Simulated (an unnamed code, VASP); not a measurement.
Two plane-wave programs on Hf2N

Contents of INCAR:

```
ALGO = Normal
EDIFF = 1E-6
EDIFFG = -0.04
ENCUT = 600
GGA = PE
IBRION = 2
ISIF = 3
ISMEAR = 0
LASPH = T
LCHARG = F
LREAL = F
LWAVE = F
NELM = 80
NSW = 90
PREC = Accurate
SIGMA = 0.1
```

KPOINTS

```
k-points
0
Gamma
  6 6 6
```

File POSCAR:

```
Hf2N
1.0
   -1.9279034249      1.9279034249      3.1619598588
    1.9279034249     -1.9279034249      3.1619598588
    1.9279034249      1.9279034249     -3.1619598588
Hf N
2 1
Direct
    0.5930000000      0.5930000000      0.0000000000
    0.4070000000      0.4070000000      0.0000000000
    0.0000000000      0.0000000000      0.0000000000
```

Input for the unnamed code:

```yaml
crystal:
  lattice:
    - [-1.9279034249, 1.9279034249, 3.1619598588]
    - [1.9279034249, -1.9279034249, 3.1619598588]
    - [1.9279034249, 1.9279034249, -3.1619598588]
  atoms:
    - { symbol: Hf, position: [0.593, 0.593, 0.0] }
    - { symbol: Hf, position: [0.407, 0.407, 0.0] }
    - { symbol: "N", position: [0.0, 0.0, 0.0] }
basis:
  ecutwfc: 420
kpoints:
  mp_grid: { grid: [6, 6, 6] }
hamiltonian:
  xc: pbe
scf:
  occupations: { method: gaussian, width: 0.1 }
  lower_state_search: "off"
output:
  forces: true
  stress: true
  eigenvalues: true
relax:
  adjacent_minimum: "off"
  f_tol: 0.04
  max_steps: 70
  cell: { stress_tol: 0.4 }
```

Alike in both runs: task relaxation of cell and atoms; functional PBE; k mesh 6 × 6 × 6; occupations gaussian, width 0.1 eV; no spin polarisation.

|  | VASP | unnamed code |
| --- | --- | --- |
| version | VASP 6.6.1 | unnamed code |
| potentials or method | VASP PAW PBE potentials, release 64 (Hf_pv, N), cutoff 600 eV | scalar-relativistic, plane waves, PAW |
| valence electrons in the cell | 25 | 57 |

|  | VASP | unnamed code | unnamed code less VASP |
| --- | --- | --- | --- |
| gap on the k mesh at the Fermi level, each at its own relaxed structure (eV) | none | none | - |
| relaxed volume (Å³/atom) | 22.95 | 14.99 | -7.954 |
| relaxed cell length with the largest relative difference (Å) | 4.894 | 5.637 | +0.7430 |

A gap of «none» marks a metal or a gap that the smearing closes. One of these differences is far larger than is usual between the two programs; its cause wasn't traced. VASP's potentials hold 25 valence electrons a cell and the unnamed code's 57, so a difference there can come from the potentials and not from the codes.

The k mesh is coarse, so the values compare programs but aren't converged. Spin-orbit coupling is off throughout. Noted on VASP's run: the volume moved by over 15 %.

Run times:

|  | unnamed code | VASP |
| --- | --- | --- |
| wall time | 46 s | not given |
| run on | 1 thread | 1 core |
| processor | Intel Xeon 6975P-C (Granite Rapids) | Intel Xeon Platinum 8488C (Sapphire Rapids) |
| launch command | `dft run input.yaml --threads 1 --pin off --max-ram 2560MiB --backend cpu --events-out ev --progress --plain --runs-dir out` | `mpirun -np 1 vasp_std > vasp.out` |

Each run was timed once on a host shared with other jobs, which can slow it. The unnamed code's time covers its whole relaxation, of 22 steps. The unnamed code was a development build.
